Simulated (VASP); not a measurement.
A run of VASP 6.6.1 is set up as follows.

The input INCAR:

```
SYSTEM = Sc2Si3Se
PREC = Accurate
ENCUT = 520
EDIFF = 1E-6
ISMEAR = 0
SIGMA = 0.1
LREAL = .FALSE.
LASPH = .TRUE.
NELM = 60
ALGO = Normal
ISIF = 2
LWAVE = .FALSE.
LCHARG = .FALSE.
GGA = PE
NBANDS = 29
```

KPOINTS

```
regular mesh
0
G
  6 6 4
  0 0 0
```

POSCAR

```
Sc2Si3Se
1.0
    5.6009775200      0.0000000000      0.0000000000
   -2.8004887600      4.8505888200      0.0000000000
    0.0000000000      0.0000000000      4.1367789900
Sc Si Se
2 3 1
Direct
    0.6666666700      0.3333333300      0.4961477200
    0.3333333300      0.6666666700      0.4961477200
    0.0000000000      0.5000000000      0.9950230700
    0.5000000000      0.0000000000      0.9950230700
    0.5000000000      0.5000000000      0.9950230700
    0.0000000000      0.0000000000      0.1926302600
```

Potentials or basis: VASP PAW PBE potentials, release 64 (Sc_sv, Si, Se).

Run with:

```bash
$ cat potpaw_PBE.64/Sc_sv/POTCAR potpaw_PBE.64/Si/POTCAR potpaw_PBE.64/Se/POTCAR > POTCAR
$ mpirun -np 1 vasp_std > vasp.out
```

Estimate the band gap on the k mesh.

zero (bands 20 and 21 overlap by 0.87 eV).

Estimate the largest force.

0.395 eV/Å.

Estimate the pressure.

9.1 GPa.

Stress tensor (GPa, compression positive):
```
 4.04  0.00  0.00
 0.00  4.04  0.00
 0.00  0.00 19.07
```

Caveat: the k points lie up to 0.38 Å⁻¹ apart, too coarse for converged energies and pressures of a metal.

The PBE single point behind this (6 atoms in its input) took 1.9 min (wall time) on one MPI rank of Intel Xeon 8259CL. The host was shared with other jobs.
